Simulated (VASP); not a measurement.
# NbAs (I4_1md) in VASP: further runs

NbAs is run at these levels: LDA; tasks: electric field gradients.

Program: VASP 6.6.1. These are calculated values, not measurements. Logs are shortened: lines on timing, memory, paths and dates and some standing lists are left out, and cuts for length are marked.

### Step 1. The cell of the first run

It takes space group I4_1md (No. 109, tetragonal). Conventional cell: a = 3.452 Å, b = 3.452 Å, c = 11.797 Å, α = 90.00°, β = 90.00°, γ = 90.00°. Within 3.5 Å of Nb (site symmetry 2mm) lie 6 As at 2.61 to 2.63 Å and 8 Nb at 3.42 to 3.45 Å. As (site symmetry 2mm) has 6 Nb at 2.61 to 2.63 Å and 8 As at 3.42 to 3.45 Å within 3.5 Å.

### Step 2. Electric field gradients, LDA (zz strain of +1 %)

INCAR

```
  ALGO = Normal
  EDIFF = 1E-8
  ENCUT = 400
  GGA_COMPAT = False
  ISIF = 2
  ISMEAR = -1
  LASPH = True
  LCHARG = False
  LEFG = True
  LREAL = False
  LWAVE = False
  NBANDS = 36
  NELM = 120
  PREC = Accurate
  SIGMA = 0.08
```

KPOINTS

```
k-points
0
Gamma
  15 15 15
```

POSCAR

```
NbAs
1.0
   -1.7258500000      1.7258500000      5.8984000000
    1.7258500000     -1.7258500000      5.8984000000
    1.7258500000      1.7258500000     -5.8984000000
Nb As
2 2
Direct
    0.7500000000      0.7500000000      0.0000000000
    0.5000000000      0.0000000000      0.5000000000
    0.1660000000      0.1660000000      0.0000000000
    0.9160000000      0.4160000000      0.5000000000
```

Potentials or basis: VASP PAW LDA potentials, release 64 (Nb_sv, As_d).

Launch:

```console
$ cat potpaw_LDA.64/Nb_sv/POTCAR potpaw_LDA.64/As_d/POTCAR > POTCAR
$ mpirun -np 1 vasp_std > vasp.out
```

OUTCAR:

```text
EDIFF = 1E-8
   ENCUT = 400
   ISIF = 2
   ISMEAR = -1
   LASPH = True
   LREAL = False
   NELM = 120
   PREC = Accurate

 ion  position               nearest neighbor table
   1  0.750  0.750  0.000-   4 2.61   4 2.61   3 2.63   3 2.63   3 2.63   3 2.63
   2  0.500  0.000  0.500-   3 2.61   3 2.61   4 2.63   4 2.63   4 2.63   4 2.63
   3  0.166  0.166  0.000-   2 2.61   2 2.61   1 2.63   1 2.63   1 2.63   1 2.63
   4  0.916  0.416  0.500-   1 2.61   1 2.61   2 2.63   2 2.63   2 2.63   2 2.63

  LATTYP: Found a body centered tetragonal cell.
 ALAT       =     3.4517000000
 C/A-ratio  =     3.4176782455

  Lattice vectors:

 A1 = (  -1.7258500000,   1.7258500000,   5.8984000000)
 A2 = (   1.7258500000,  -1.7258500000,   5.8984000000)
 A3 = (   1.7258500000,   1.7258500000,  -5.8984000000)

Analysis of symmetry for initial positions (statically):
=====================================================================
 Subroutine PRICEL returns:
 Original cell was already a primitive cell.

 Routine SETGRP: Setting up the symmetry group for a
 body centered tetragonal supercell.

 Subroutine GETGRP returns: Found  8 space group operations
 (whereof  4 operations were pure point group operations)
 out of a pool of 16 trial point group operations.

The static configuration has the point symmetry C_2v.
 The point group associated with its full space group is C_4v.

Analysis of symmetry for dynamics (positions and initial velocities):
=====================================================================
 Subroutine PRICEL returns:
 Original cell was already a primitive cell.

 Routine SETGRP: Setting up the symmetry group for a
 body centered tetragonal supercell.

 Subroutine GETGRP returns: Found  8 space group operations
 (whereof  4 operations were pure point group operations)
 out of a pool of 16 trial point group operations.

The dynamic configuration has the point symmetry C_2v.
 The point group associated with its full space group is C_4v.

 Subroutine INISYM returns: Found  8 space group operations
 (whereof  4 operations are pure point group operations),
 and found     1 'primitive' translations

[... 143 lines left out ...]

  energy without entropy =      -36.30531216  energy(sigma->0) =      -36.31296915

 E-fermi :   8.3810     XC(G=0): -12.4745

 val. band max:        8.3595223265   @ k =  -0.2667   0.4667   0.2667
 cond. band min:       8.3935467308   @ k =  -0.3333   0.4667   0.3333
 fundamental gap:      0.0340244043
 Fermi energy:         8.3809956732

 k-point     1 :       0.0000    0.0000    0.0000
  band No.  band energies     occupation
      1     -46.4334      2.00000
      2     -46.4070      2.00000
      3     -27.1484      2.00000
      4     -27.1484      2.00000
      5     -27.1325      2.00000
      6     -27.1282      2.00000
[... 925 lines left out ...]
     35      12.5765      0.00000
     36      13.1881      0.00000

 [... further k-points ...]

------------------------ aborting loop because EDIFF is reached ----------------------------------------

  FORCE on cell =-STRESS in cart. coord.  units (eV):
  Direction    XX          YY          ZZ          XY          YZ          ZX
  --------------------------------------------------------------------------------------
  -------------------------------------------------------------------------------------
  Total       -3.1230377     -3.1230377     -3.1093256      0.0000000      0.0000000      0.0000000
  in kB      -71.2012309    -71.2012309    -70.8886134      0.0000000      0.0000000      0.0000000
  external PRESSURE =     -71.0970250 kB  Pullay stress =       0.0000000 kB

 VOLUME and BASIS-vectors are now :
 -----------------------------------------------------------------------------
  energy-cutoff  :      400.00
  volume of cell :       70.27
      direct lattice vectors                 reciprocal lattice vectors
    -1.725850000  1.725850000  5.898400000     0.000000000  0.289712316  0.084768751
     1.725850000 -1.725850000  5.898400000     0.289712316  0.000000000  0.084768751
     1.725850000  1.725850000 -5.898400000     0.289712316  0.289712316  0.000000000

 POSITION                                       TOTAL-FORCE (eV/Angst)
 -----------------------------------------------------------------------------------
      0.00000      0.00000      8.84760         0.000000     -0.000000     -0.206645
      0.00000      1.72585      0.00000        -0.000000      0.000000     -0.206645
      0.00000      0.00000      1.95827        -0.000000     -0.000000      0.206645
      0.00000      1.72585      4.90747        -0.000000     -0.000000      0.206645
 -----------------------------------------------------------------------------------
    total drift:                               -0.000004     -0.000004      0.001965

  FREE ENERGIE OF THE ION-ELECTRON SYSTEM (eV)
  ---------------------------------------------------
  free  energy   TOTEN  =       -36.3206261461 eV

  energy  without entropy=      -36.3053121597  energy(sigma->0) =      -36.31296915

 Electric field gradients (V/A^2)
---------------------------------------------------------------------
 ion       V_xx      V_yy      V_zz      V_xy      V_xz      V_yz
---------------------------------------------------------------------
   1      13.389   -16.402     3.013    -0.000     0.000     0.000
   2     -16.402    13.389     3.013    -0.000     0.000     0.000
   3      -2.254   -21.436    23.690     0.000    -0.002    -0.002
   4     -21.436    -2.254    23.690     0.000    -0.002    -0.002
---------------------------------------------------------------------

 Electric field gradients after diagonalization (V/A^2)
 (convention: |V_zz| > |V_xx| > |V_yy|)
----------------------------------------------------------------------
 ion       V_xx      V_yy      V_zz     asymmetry (V_yy - V_xx)/ V_zz
----------------------------------------------------------------------
   1      13.389     3.013   -16.402       0.633
   2      13.389     3.013   -16.402       0.633
   3     -21.436    -2.254    23.690       0.810
   4     -21.436    -2.254    23.690       0.810
----------------------------------------------------------------------

           NMR quadrupolar parameters

 Cq : quadrupolar parameter    Cq=e*Q*V_zz/h
 eta: asymmetry parameters     (V_yy - V_xx)/ V_zz
 Q  : nuclear electric quadrupole moment in mb (millibarn)
----------------------------------------------------------------------
 ion       Cq(MHz)       eta       Q (mb)
----------------------------------------------------------------------
   1      -0.040       0.633       1.000
   2      -0.040       0.633       1.000
   3       0.057       0.810       1.000
   4       0.057       0.810       1.000
----------------------------------------------------------------------
```

Run time: 23 min. Hardware: 1 thread of Intel Xeon Platinum 8259CL at 2.50GHz (Skylake/Cascade Lake), shared host; peak memory 0.52 GiB.

Results:

```
Free energy                             : -36.3206 eV
Pressure                                : -7.1 GPa
Largest force                           : 0.207 eV/Å
Band gap on the k mesh                  : zero (bands 28 and 29 overlap by 0.04 eV)
Largest electric field gradient by atom : Nb -16.4; As +23.7 V/Å²
```

Forces on the atoms (eV/Å):
```
Nb   0.000  0.000 -0.207
Nb   0.000  0.000 -0.207
As   0.000  0.000  0.207
As   0.000  0.000  0.207
```

Levels at points of the mesh, in eV from the Fermi level:
```csv
k point,band 25,band 26,band 27,band 28,band 29,band 30,band 31,band 32
"(0.00, 0.00, 0.00)",-2.00,-1.69,-1.35,-1.35,0.76,1.30,2.36,3.01
```

Electric field gradients, principal values (V/Å²):
```
atom   least   middle  greatest (by size)
1 Nb   3.013   13.389             -16.402
2 Nb   3.013   13.389             -16.402
3 As  -2.254  -21.436              23.690
4 As  -2.254  -21.436              23.690
```

Caveat: the cell differs from its parent crystal (zz strain of +1 %); the cell stands under tension; without QUAD_EFG the Cq values of the log hold for a quadrupole moment of 1 mb, not for the nuclei.

### Step 3. Electric field gradients, LDA (18.09 Å³/atom)

This run uses another cell than the first one, of 18.09 Å³/atom.

INCAR

```
PREC = Accurate
ENCUT = 520
EDIFF = 1E-8
ISMEAR = -1
SIGMA = 0.08
LREAL = False
LASPH = True
NELM = 80
ALGO = Normal
ISIF = 2
LWAVE = False
LCHARG = False
LEFG = True
NBANDS = 26
```

KPOINTS

```
Automatic mesh
0
Gamma
  15 15 15
```

POSCAR

```
NbAs
1.0
   -1.7485611571      1.7485611571      5.9168509183
    1.7485611571     -1.7485611571      5.9168509183
    1.7485611571      1.7485611571     -5.9168509183
Nb As
2 2
Direct
    0.7500000000      0.7500000000      0.0000000000
    0.5000000000      0.0000000000      0.5000000000
    0.1660000000      0.1660000000      0.0000000000
    0.9160000000      0.4160000000      0.5000000000
```

Potentials or basis: VASP PAW LDA potentials, release 64 (Nb_sv, As).

Launch:

```console
$ cat potpaw_LDA.64/Nb_sv/POTCAR potpaw_LDA.64/As/POTCAR > POTCAR
$ mpirun -np 1 vasp_std > vasp.out
```

OUTCAR:

```text
PREC = Accurate
   ENCUT = 520
   EDIFF = 1E-8
   ISMEAR = -1
   LREAL = False
   LASPH = True
   NELM = 80
   ISIF = 2

 ion  position               nearest neighbor table
   1  0.750  0.750  0.000-   4 2.63   4 2.63   3 2.67   3 2.67   3 2.67   3 2.67
   2  0.500  0.000  0.500-   3 2.63   3 2.63   4 2.67   4 2.67   4 2.67   4 2.67
   3  0.166  0.166  0.000-   2 2.63   2 2.63   1 2.67   1 2.67   1 2.67   1 2.67
   4  0.916  0.416  0.500-   1 2.63   1 2.63   2 2.67   2 2.67   2 2.67   2 2.67

  LATTYP: Found a body centered tetragonal cell.
 ALAT       =     3.4971223142
 C/A-ratio  =     3.3838398470

  Lattice vectors:

 A1 = (  -1.7485611571,   1.7485611571,   5.9168509183)
 A2 = (   1.7485611571,  -1.7485611571,   5.9168509183)
 A3 = (   1.7485611571,   1.7485611571,  -5.9168509183)

Analysis of symmetry for initial positions (statically):
=====================================================================
 Subroutine PRICEL returns:
 Original cell was already a primitive cell.

 Routine SETGRP: Setting up the symmetry group for a
 body centered tetragonal supercell.

 Subroutine GETGRP returns: Found  8 space group operations
 (whereof  4 operations were pure point group operations)
 out of a pool of 16 trial point group operations.

The static configuration has the point symmetry C_2v.
 The point group associated with its full space group is C_4v.

Analysis of symmetry for dynamics (positions and initial velocities):
=====================================================================
 Subroutine PRICEL returns:
[... 867 lines left out ...]

  FORCE on cell =-STRESS in cart. coord.  units (eV):
  Direction    XX          YY          ZZ          XY          YZ          ZX
  --------------------------------------------------------------------------------------
  -------------------------------------------------------------------------------------
  Total       -5.3199383     -5.3199383     -4.3831070      0.0000000      0.0000000      0.0000000
  in kB     -117.7890474   -117.7890474    -97.0466134      0.0000000      0.0000000      0.0000000
  external PRESSURE =    -110.8749028 kB  Pullay stress =       0.0000000 kB

 VOLUME and BASIS-vectors are now :
 -----------------------------------------------------------------------------
  energy-cutoff  :      520.00
  volume of cell :       72.36
      direct lattice vectors                 reciprocal lattice vectors
    -1.748561157  1.748561157  5.916850918     0.000000000  0.285949392  0.084504411
     1.748561157 -1.748561157  5.916850918     0.285949392  0.000000000  0.084504411
     1.748561157  1.748561157 -5.916850918     0.285949392  0.285949392  0.000000000

 POSITION                                       TOTAL-FORCE (eV/Angst)
 -----------------------------------------------------------------------------------
      0.00000      0.00000      8.87528        -0.000000     -0.000000     -0.229045
      0.00000      1.74856      0.00000        -0.000000     -0.000000     -0.229045
      0.00000      0.00000      1.96439         0.000000     -0.000000      0.229045
      0.00000      1.74856      4.92282        -0.000000      0.000000      0.229045
 -----------------------------------------------------------------------------------
    total drift:                               -0.000000     -0.000000      0.000769

  FREE ENERGIE OF THE ION-ELECTRON SYSTEM (eV)
  ---------------------------------------------------
  free  energy   TOTEN  =       -36.2013414656 eV

  energy  without entropy=      -36.1850664943  energy(sigma->0) =      -36.19320398

 Electric field gradients (V/A^2)
---------------------------------------------------------------------
 ion       V_xx      V_yy      V_zz      V_xy      V_xz      V_yz
---------------------------------------------------------------------
   1      16.540   -12.813    -3.728     0.000     0.000     0.000
   2     -12.813    16.540    -3.728     0.000     0.000     0.000
   3      -1.319   -21.854    23.173    -0.000    -0.000    -0.000
   4     -21.854    -1.319    23.173    -0.000    -0.000    -0.000
---------------------------------------------------------------------

 Electric field gradients after diagonalization (V/A^2)
 (convention: |V_zz| > |V_xx| > |V_yy|)
----------------------------------------------------------------------
 ion       V_xx      V_yy      V_zz     asymmetry (V_yy - V_xx)/ V_zz
----------------------------------------------------------------------
   1     -12.813    -3.728    16.540       0.549
   2     -12.813    -3.728    16.540       0.549
   3     -21.854    -1.319    23.173       0.886
   4     -21.854    -1.319    23.173       0.886
----------------------------------------------------------------------

           NMR quadrupolar parameters

 Cq : quadrupolar parameter    Cq=e*Q*V_zz/h
 eta: asymmetry parameters     (V_yy - V_xx)/ V_zz
 Q  : nuclear electric quadrupole moment in mb (millibarn)
----------------------------------------------------------------------
 ion       Cq(MHz)       eta       Q (mb)
----------------------------------------------------------------------
   1       0.040       0.549       1.000
   2       0.040       0.549       1.000
   3       0.056       0.886       1.000
   4       0.056       0.886       1.000
----------------------------------------------------------------------
```

Run time: 43 min. Hardware: 1 thread of Intel Xeon 8259CL, shared host; peak memory 0.62 GiB.

Results:

```
Free energy                             : -36.2013 eV
Pressure                                : -11.1 GPa
Largest force                           : 0.229 eV/Å
Band gap on the k mesh                  : zero (bands 18 and 19 overlap by 0.01 eV)
Largest electric field gradient by atom : Nb +16.5; As +23.2 V/Å²
```

Forces in eV/Å, atoms in the order of the input:
```
Nb   0.000  0.000 -0.229
Nb   0.000  0.000 -0.229
As   0.000  0.000  0.229
As   0.000  0.000  0.229
```

Stress tensor (GPa, compression positive):
```
-11.78   0.00   0.00
  0.00 -11.78   0.00
  0.00   0.00  -9.70
```

Electric field gradients, principal values (V/Å²):
| atom | least | middle | greatest (by size) |
| --- | --- | --- | --- |
| 1 Nb | -3.728 | -12.813 | 16.540 |
| 2 Nb | -3.728 | -12.813 | 16.540 |
| 3 As | -1.319 | -21.854 | 23.173 |
| 4 As | -1.319 | -21.854 | 23.173 |

Caveat: the cell stands under tension; without QUAD_EFG the Cq values of the log hold for a quadrupole moment of 1 mb, not for the nuclei.

(Continued in part 2 of 2.)

The gap in the log of VASP goes by the Fermi energy; the results here count the filled bands.